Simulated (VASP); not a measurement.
# SnSe2 (R-3m) in VASP: single point with LDA

Aim: the single point of SnSe2 with LDA.

All numbers are computed with VASP 6.6.1; they aren't measurements. Logs are shortened: lines on timing, memory, paths and dates and some standing lists are left out, and cuts for length are marked.

## 1. The cell of the first run

Symmetry: R-3m, No. 166, trigonal system. The conventional cell has a = 3.825 Å, b = 3.825 Å, c = 19.005 Å, α = 90.00°, β = 90.00°, γ = 120.00°. Sn (site symmetry -3m) has 6 Se at 2.71 Å within 3.6 Å. Se (site symmetry 3m) has 3 Sn at 2.71 Å within 3.6 Å.

## 2. Single point, LDA

Input file INCAR:

```
PREC = Accurate ; ENCUT = 500
EDIFF = 1E-6 ; ISMEAR = 0
SIGMA = 0.01 ; LREAL = F
LASPH = T ; NELM = 120
ALGO = Normal ; ISIF = 2
LWAVE = F ; LCHARG = F
GGA = CA ; NBANDS = 20
GGA_COMPAT = F
```

Input file KPOINTS:

```
Automatic mesh
0
Gamma
  6 6 6
```

Input file POSCAR:

```
SnSe2
1.0
    1.9122916090      1.1040620752      6.3350940106
   -1.9122916090      1.1040620752      6.3350940106
    0.0000000000     -2.2081241505      6.3350940106
Sn Se
1 2
Direct
    0.0000000000      0.0000000000      0.0000000000
    0.2505568934      0.2505568934      0.2505568934
    0.7494431066      0.7494431066      0.7494431066
```

Potentials or basis: VASP PAW LDA potentials, release 64 (Sn_d, Se).

Command:

```bash
$ cat potpaw_LDA.64/Sn_d/POTCAR potpaw_LDA.64/Se/POTCAR > POTCAR
$ mpirun -np 1 vasp_std > vasp.out
```

OUTCAR:

```text
PREC = Accurate
   ENCUT = 500
   EDIFF = 1E-6
   ISMEAR = 0
   LREAL = F
   LASPH = T
   NELM = 120
   ISIF = 2
   GGA = CA

 ion  position               nearest neighbor table
   1  0.000  0.000  0.000-   3 2.71   3 2.71   2 2.71   2 2.71   3 2.71   2 2.71
   2  0.251  0.251  0.251-   1 2.71   1 2.71   1 2.71
   3  0.749  0.749  0.749-   1 2.71   1 2.71   1 2.71

  LATTYP: Found a trigonal (rhomboedric) cell.
 ALAT       =     6.7088917406
 COS(alpha) =     0.8375062480

  Lattice vectors:

 A1 = (   1.9122916090,   1.1040620752,   6.3350940106)
 A2 = (  -1.9122916090,   1.1040620752,   6.3350940106)
 A3 = (   0.0000000000,  -2.2081241505,   6.3350940106)

Analysis of symmetry for initial positions (statically):
=====================================================================
 Subroutine PRICEL returns:
 Original cell was already a primitive cell.

 Routine SETGRP: Setting up the symmetry group for a
 trigonal (rhombohedral) supercell.

 Subroutine GETGRP returns: Found 12 space group operations
 (whereof 12 operations were pure point group operations)
 out of a pool of 12 trial point group operations.

The static configuration has the point symmetry D_3d.

Analysis of symmetry for dynamics (positions and initial velocities):
=====================================================================
 Subroutine PRICEL returns:
 Original cell was already a primitive cell.

 Routine SETGRP: Setting up the symmetry group for a
 trigonal (rhombohedral) supercell.

 Subroutine GETGRP returns: Found 12 space group operations
 (whereof 12 operations were pure point group operations)
 out of a pool of 12 trial point group operations.

The dynamic configuration has the point symmetry D_3d.

 Subroutine INISYM returns: Found 12 space group operations
 (whereof 12 operations are pure point group operations),
 and found     1 'primitive' translations

----------------------------------------------------------------------------------------

                                     Primitive cell

  volume of cell :      80.2513

  direct lattice vectors                    reciprocal lattice vectors
     1.912291609  1.104062075  6.335094011     0.261466399  0.150957696  0.052616951
    -1.912291609  1.104062075  6.335094011    -0.261466399  0.150957696  0.052616951
     0.000000000 -2.208124151  6.335094011     0.000000000 -0.301915391  0.052616951

  length of vectors
     6.708891741  6.708891741  6.708891741     0.306466062  0.306466062  0.306466062

  position of ions in fractional coordinates (direct lattice)
     0.000000000  0.000000000  0.000000000
     0.250556893  0.250556893  0.250556893
     0.749443107  0.749443107  0.749443107

  ion indices of the primitive-cell ions
   primitive index   ion index
                 1           1
                 2           2
                 3           3

----------------------------------------------------------------------------------------

 KPOINTS: Automatic mesh

Automatic generation of k-mesh.
 Grid dimensions read from file:
 generate k-points for:    6    6    6

 Generating k-lattice:

  Cartesian coordinates                     Fractional coordinates (reciprocal lattice)
     0.043577733  0.025159616  0.008769492     0.166666667  0.000000000  0.000000000
    -0.043577733  0.025159616  0.008769492     0.000000000  0.166666667  0.000000000
     0.000000000 -0.050319232  0.008769492    -0.000000000 -0.000000000  0.166666667

  Length of vectors
     0.051077677  0.051077677  0.051077677

  Shift w.r.t. Gamma in fractional coordinates (k-lattice)
     0.000000000  0.000000000  0.000000000

 Subroutine IBZKPT returns following result:
 ===========================================

 Found     32 irreducible k-points:

 Following reciprocal coordinates:
            Coordinates               Weight
  0.000000  0.000000  0.000000      1.000000
  0.166667  0.000000  0.000000      6.000000
  0.333333  0.000000  0.000000      6.000000
  0.500000  0.000000  0.000000      3.000000
  0.166667  0.166667  0.000000      6.000000
  0.333333  0.166667  0.000000     12.000000
[... 16 lines left out ...]
  0.500000  0.500000  0.166667      6.000000
 -0.333333  0.500000  0.166667     12.000000
 [... further k-points ...]
   k-points           NKPTS =     32   k-points in BZ     NKDIM =     32   number of bands    NBANDS=     20
   number of dos      NEDOS =    301   number of ions     NIONS =      3
   total plane-waves  NPLWV = 125000
   dimension x,y,z NGX =    50 NGY =   50 NGZ =   50
   dimension x,y,z NGXF=   100 NGYF=  100 NGZF=  100
   ions per type =               1   2
   NGX,Y,Z   is equivalent  to a cutoff of  12.39, 12.39, 12.39 a.u.
   NGXF,Y,Z  is equivalent  to a cutoff of  24.78, 24.78, 24.78 a.u.
 SYSTEM =  unknown system
   PREC   = accura    normal or accurate (medium, high low for compatibility)
   ISTART =      0    job   : 0-new  1-cont  2-samecut
   ICHARG =      2    charge: 1-file 2-atom 10-const
   ISPIN  =      1    spin polarized calculation?
   LNONCOLLINEAR =      F non collinear calculations
   LSORBIT =      F    spin-orbit coupling
   LASPH  =      T    aspherical Exc in radial PAW
   ENCUT  =  500.0 eV  36.75 Ry    6.06 a.u.  12.23 12.23 12.23*2*pi/ulx,y,z
   NELM   =    120;   NELMIN=  2; NELMDL= -5     # of ELM steps
   EDIFF  = 0.1E-05   stopping-criterion for ELM
   LREAL  =      F    real-space projection
   EDIFFG = 0.1E-04   stopping-criterion for IOM
   NSW    =      0    number of steps for IOM
   IBRION =     -1    ionic relax: 0-MD 1-quasi-New 2-CG
   NFREE  =      0    steps in history (QN), initial steepest desc. (CG)
   ISIF   =      2    stress and relaxation
   ISYM   =      2    0-nonsym 1-usesym 2-fastsym
   POTIM  = 0.5000    time-step for ionic-motion
   TEBEG  =    0.0;   TEEND  =   0.0 temperature during run
   PSTRESS=    0.0 pullay stress
   NELECT =      26.0000    total number of electrons
   NUPDOWN=      -1.0000    fix difference up-down
   EMIN   =  10.00;   EMAX   =-10.00  energy-range for DOS
   EFERMI =   0.00;   METHOD = LEGACY
   ISMEAR =     0;   SIGMA  =   0.01  broadening in eV -4-tet -1-fermi 0-gaus
   EFERMI_NEDOS =   21; number of points for ismear=-14 and -15
   IALGO  =     38    algorithm
   IMIX   =      4    mixing-type and parameters
     AMIX     =   0.40;   BMIX     =  1.00
     AMIX_MAG =   1.60;   BMIX_MAG =  1.00
  volume/ion in A,a.u.               =      26.75       180.52
  Fermi-wavevector in a.u.,A,eV,Ry     =   1.124386  2.124781 17.201072  1.264243
  Thomas-Fermi vector in A             =   2.261057
   LORBIT       =      0    0 simple, 1 ext, 2 COOP (PROOUT), +10 PAW based schemes
   GGA     = CA    functional components
   LHFCALC =     F    Hartree Fock is set to
   AEXX    =    0.0000 exact exchange contribution
   IVDW    =     0    specifies the selected vdW correction
   LEPSILON=     F    determine dielectric tensor
   LRPA    =     F    only Hartree local field effects (RPA)
 non-spin polarized calculation
 Gauss-broadening in eV      SIGMA  =   0.01
  energy-cutoff  :      500.00
  volume of cell :       80.25
 maximum number of plane-waves:      2053
 NGX is ok and might be reduce to    50

 number of electron      26.0000004 magnetization

 Free energy of the ion-electron system (eV)
  ---------------------------------------------------
  ext. energy  EPLUGINS =         0.00000000
  ---------------------------------------------------
  free energy    TOTEN  =       -13.72305666 eV

  energy without entropy =      -13.72305666  energy(sigma->0) =      -13.72305666

 E-fermi :   3.8199     XC(G=0):  -9.5998

 val. band max:        3.7180863310   @ k =  -0.1667   0.1667   0.0000
 cond. band min:       3.8698283244   @ k =   0.5000   0.5000   0.0000
 fundamental gap:      0.1517419934
 Fermi energy:         3.8198761739

 k-point     1 :       0.0000    0.0000    0.0000
  band No.  band energies     occupation
      1     -17.4645      2.00000
      2     -17.4645      2.00000
      3     -17.4257      2.00000
      4     -17.4137      2.00000
      5     -17.4137      2.00000
      6     -10.1007      2.00000
[... 12 lines left out ...]
     19      12.1976      0.00000
     20      12.1976      0.00000

 k-point     2 :       0.1667    0.0000    0.0000
  band No.  band energies     occupation
      1     -17.4765      2.00000
      2     -17.4558      2.00000
      3     -17.4217      2.00000
      4     -17.4161      2.00000
      5     -17.4118      2.00000
      6      -9.8297      2.00000
[... 12 lines left out ...]
     19      12.3626      0.00000
     20      12.7523      0.00000

 k-point     3 :       0.3333    0.0000    0.0000
  band No.  band energies     occupation
      1     -17.5039      2.00000
      2     -17.4456      2.00000
      3     -17.4317      2.00000
      4     -17.4006      2.00000
      5     -17.3995      2.00000
      6      -9.1047      2.00000
[... 12 lines left out ...]
     19      12.0849      0.00000
     20      13.2202      0.00000

 k-point     4 :       0.5000    0.0000    0.0000
  band No.  band energies     occupation
      1     -17.5183      2.00000
      2     -17.4439      2.00000
      3     -17.4364      2.00000
      4     -17.3915      2.00000
      5     -17.3906      2.00000
      6      -8.4380      2.00000
[... 12 lines left out ...]
     19      12.4614      0.00000
     20      13.4477      0.00000

 k-point     5 :       0.1667    0.1667    0.0000
  band No.  band energies     occupation
      1     -17.4765      2.00000
      2     -17.4558      2.00000
      3     -17.4216      2.00000
      4     -17.4161      2.00000
      5     -17.4118      2.00000
      6      -9.8198      2.00000
[... 12 lines left out ...]
     19      12.3336      0.00000
     20      12.6347      0.00000

 k-point     6 :       0.3333    0.1667    0.0000
  band No.  band energies     occupation
      1     -17.4905      2.00000
      2     -17.4533      2.00000
      3     -17.4242      2.00000
      4     -17.4143      2.00000
      5     -17.3992      2.00000
      6      -9.3104      2.00000
[... 12 lines left out ...]
     19      11.4793      0.00000
     20      12.4368      0.00000

 k-point     7 :       0.5000    0.1667    0.0000
  band No.  band energies     occupation
      1     -17.5041      2.00000
      2     -17.4556      2.00000
      3     -17.4280      2.00000
      4     -17.4027      2.00000
      5     -17.3909      2.00000
      6      -8.5331      2.00000
[... 12 lines left out ...]
     19      12.3444      0.00000
     20      12.8708      0.00000
[... 277 lines left out ...]
 k-point    20 :       0.5000    0.3333    0.1667
  band No.  band energies     occupation
      1     -17.4905      2.00000
      2     -17.4533      2.00000
      3     -17.4242      2.00000
      4     -17.4143      2.00000
      5     -17.3992      2.00000
      6      -9.2437      2.00000
[... 12 lines left out ...]
     19      10.9439      0.00000
     20      12.8252      0.00000

 k-point    21 :      -0.3333    0.3333    0.1667
  band No.  band energies     occupation
      1     -17.5041      2.00000
      2     -17.4556      2.00000
      3     -17.4280      2.00000
      4     -17.4027      2.00000
      5     -17.3909      2.00000
      6      -8.4979      2.00000
[... 12 lines left out ...]
     19      12.3275      0.00000
     20      13.5630      0.00000

 k-point    22 :      -0.1667    0.3333    0.1667
  band No.  band energies     occupation
      1     -17.5041      2.00000
      2     -17.4556      2.00000
      3     -17.4280      2.00000
      4     -17.4027      2.00000
      5     -17.3909      2.00000
      6      -8.5850      2.00000
[... 12 lines left out ...]
     19      12.4926      0.00000
     20      12.7715      0.00000

 k-point    23 :       0.5000    0.5000    0.1667
  band No.  band energies     occupation
      1     -17.5039      2.00000
      2     -17.4455      2.00000
      3     -17.4317      2.00000
      4     -17.4006      2.00000
      5     -17.3994      2.00000
      6      -9.0253      2.00000
[... 12 lines left out ...]
     19      12.5348      0.00000
     20      13.5418      0.00000

 k-point    24 :      -0.3333    0.5000    0.1667
  band No.  band energies     occupation
      1     -17.5041      2.00000
      2     -17.4556      2.00000
      3     -17.4279      2.00000
      4     -17.4027      2.00000
      5     -17.3908      2.00000
      6      -8.5126      2.00000
[... 12 lines left out ...]
     19      12.5888      0.00000
     20      14.0410      0.00000

 [... further k-points ...]

------------------------ aborting loop because EDIFF is reached ----------------------------------------

  FORCE on cell =-STRESS in cart. coord.  units (eV):
  Direction    XX          YY          ZZ          XY          YZ          ZX
  --------------------------------------------------------------------------------------
  -------------------------------------------------------------------------------------
  Total       -0.7089120     -0.7089120     -0.5915031      0.0000000      0.0000000      0.0000000
  in kB      -14.1530806    -14.1530806    -11.8090695      0.0000000      0.0000000      0.0000000
  external PRESSURE =     -13.3717435 kB  Pullay stress =       0.0000000 kB

 VOLUME and BASIS-vectors are now :
 -----------------------------------------------------------------------------
  energy-cutoff  :      500.00
  volume of cell :       80.25
      direct lattice vectors                 reciprocal lattice vectors
     1.912291609  1.104062075  6.335094011     0.261466399  0.150957696  0.052616951
    -1.912291609  1.104062075  6.335094011    -0.261466399  0.150957696  0.052616951
     0.000000000 -2.208124151  6.335094011     0.000000000 -0.301915391  0.052616951

 POSITION                                       TOTAL-FORCE (eV/Angst)
 -----------------------------------------------------------------------------------
      0.00000      0.00000      0.00000         0.000000      0.000000     -0.000000
      0.00000     -0.00000      4.76190        -0.000000     -0.000000      0.050183
      0.00000     -0.00000     14.24338        -0.000000      0.000000     -0.050183
 -----------------------------------------------------------------------------------
    total drift:                                0.000000      0.000000      0.000000

  FREE ENERGIE OF THE ION-ELECTRON SYSTEM (eV)
  ---------------------------------------------------
  free  energy   TOTEN  =       -13.7230566582 eV

  energy  without entropy=      -13.7230566582  energy(sigma->0) =      -13.72305666
```

It took 2.2 min on 1 thread of Intel Xeon 8481C, shared host; peak memory 0.29 GiB.

What came out:

| Quantity | Value |
| --- | --- |
| Free energy | -13.7231 eV |
| Pressure | -1.3 GPa |
| Largest force | 0.050 eV/Å |
| Band gap on the k mesh | 0.15 eV (least direct gap 0.39 eV) |

Forces on the atoms (eV/Å):
```
Sn   0.000  0.000  0.000
Se   0.000  0.000  0.050
Se   0.000  0.000 -0.050
```

Levels at points of the mesh, in eV from the valence-band top:
| k point | band 11 | band 12 | band 13 | band 14 | band 15 | band 16 |
| --- | --- | --- | --- | --- | --- | --- |
| (0.00, 0.00, 0.00) | -0.29 | -0.29 | -0.25 | 0.79 | 2.84 | 4.35 |
| (0.50, 0.00, 0.00) | -2.36 | -1.47 | -0.64 | 1.00 | 3.75 | 5.97 |
| (0.50, 0.50, 0.00) | -2.25 | -0.31 | -0.24 | 0.15 | 3.53 | 4.93 |
| (0.50, 0.50, 0.50) | -0.71 | -0.16 | -0.16 | 2.27 | 2.83 | 4.43 |

Caveat: semilocal functionals underestimate gaps, and a narrow one can read as zero; spin-orbit coupling is left out, which moves the levels of the heavy elements. A k mesh can miss the band edges.
